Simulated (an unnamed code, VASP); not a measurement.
Ga: VASP beside the unnamed code

INCAR

```
SYSTEM = Ga
PREC = Accurate ; ENCUT = 520
EDIFF = 1E-6 ; ISMEAR = 0
SIGMA = 0.15 ; LREAL = .FALSE.
LASPH = .TRUE. ; NELM = 80
ALGO = Fast ; ISIF = 2
LWAVE = .FALSE. ; LCHARG = .FALSE.
GGA = PS ; NBANDS = 12
```

The input KPOINTS:

```
Automatic mesh
0
G
  24 24 24
  0 0 0
```

Contents of POSCAR:

```
Ga
1.0
   -1.4040000000      1.4040000000      2.1398400000
    1.4040000000     -1.4040000000      2.1398400000
    1.4040000000      1.4040000000     -2.1398400000
Ga
1
Direct
    0.0000000000      0.0000000000      0.0000000000
```

Input for the unnamed code:

```yaml
crystal:
  lattice:
    - [-1.404, 1.404, 2.13984]
    - [1.404, -1.404, 2.13984]
    - [1.404, 1.404, -2.13984]
  atoms:
    - { symbol: Ga, position: [0.0, 0.0, 0.0] }
basis:
  ecutwfc: 420
kpoints:
  mp_grid: { grid: [24, 24, 24] }
hamiltonian:
  xc: pbesol
scf:
  occupations: { method: gaussian, width: 0.15 }
output:
  forces: true
  stress: true
  eigenvalues: true
  write_density: true
  write_potential: true
  elf: true
  volumetric_format: npy
```

Change from the starting cell: strain -0.0400 x Voigt [0, 0, 1, 0, 0, 0], atoms carried along.

Alike in both runs: task single point; functional PBEsol; k mesh 24 × 24 × 24; occupations gaussian, width 0.15 eV; no spin polarisation.

```csv
,VASP,unnamed code
version,VASP 6.6.1,unnamed code
potentials or method,"VASP PAW PBE potentials, release 64 (Ga_d)","scalar-relativistic, plane waves, PAW"
plane-wave cutoff (eV),520,420
valence electrons in the cell,13,13
```

```tsv
	VASP	unnamed code	unnamed code less VASP
gap on the k mesh at the Fermi level (eV)	none	none	-
pressure (GPa)	3.4	3.3	-0.12
```

VASP's potentials were made for PBE, not for PBEsol. A gap of «none» marks a metal or a gap that the smearing closes.

Cost of the runs:

- unnamed code: 12 s of wall time on 1 thread of an Arm Neoverse V2, started by `dft run input.yaml --threads 1 --pin off --max-ram 2560MiB --backend cpu --events-out ev --progress --plain --runs-dir out`.

Each run was timed once on a host shared with other jobs, which can slow it. A time includes anything else that the run computed. The unnamed code was a development build.
